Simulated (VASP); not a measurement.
Set up this calculation in VASP 6.6.1, as the native input.

* Task: single point
* Functional: PBEsol
* Potentials or basis: VASP PAW PBE potentials, release 64 (Si, Sn_d, Ge_d)
* Cutoff: 500 eV
* k mesh: 6 × 6 × 4
* Occupations: gaussian, width 0.1 eV
* Spin: no spin polarisation
* Dipole correction: no
* Further INCAR settings: ALGO = Normal; EDIFF = 1e-06; NBANDS = 26

The structure of Si2SnGe lies in POSCAR:

```
Si2SnGe
1.0
    4.0780535090      0.0000000000      0.0000000000
    0.0000000000      4.0780535090      0.0000000000
    0.0000000000      0.0000000000      5.7809184986
Si Sn Ge
2 1 1
Direct
    0.5000000000      0.0000000000      0.7686880893
    0.0000000000      0.5000000000      0.2313119107
    0.0000000000      0.0000000000      0.5000000000
    0.5000000000      0.5000000000      0.0000000000
```

These files were run (other wordings do the same):

INCAR

```
PREC = Accurate
ENCUT = 500
EDIFF = 1E-6
ISMEAR = 0
SIGMA = 0.1
LREAL = F
LASPH = T
NELM = 120
ALGO = Normal
ISIF = 2
LWAVE = F
LCHARG = T
GGA = PS
LELF = T
LVHAR = T
NBANDS = 26
GGA_COMPAT = F
```

KPOINTS

```
regular mesh
0
Gamma
  6 6 4
```

Potentials or basis: VASP PAW PBE potentials, release 64 (Si, Sn_d, Ge_d).

Launch:

```bash
$ cat potpaw_PBE.64/Si/POTCAR potpaw_PBE.64/Sn_d/POTCAR potpaw_PBE.64/Ge_d/POTCAR > POTCAR
$ mpirun -np 1 vasp_std > vasp.out
```

It gave:

* Pressure: -0.1 GPa
* Largest force: 0.007 eV/Å
* Band gap on the k mesh: 0.12 eV (least direct gap 0.17 eV)

Caveat: semilocal functionals underestimate gaps, and a narrow one can read as zero; the PAW data sets were made with another functional, which shifts forces and pressure a little; spin-orbit coupling is left out, which moves the levels of the heavy elements.

Run time: 76 s on 1 thread of Intel Xeon 8481C, with other jobs on the host, peak memory 0.23 GiB.
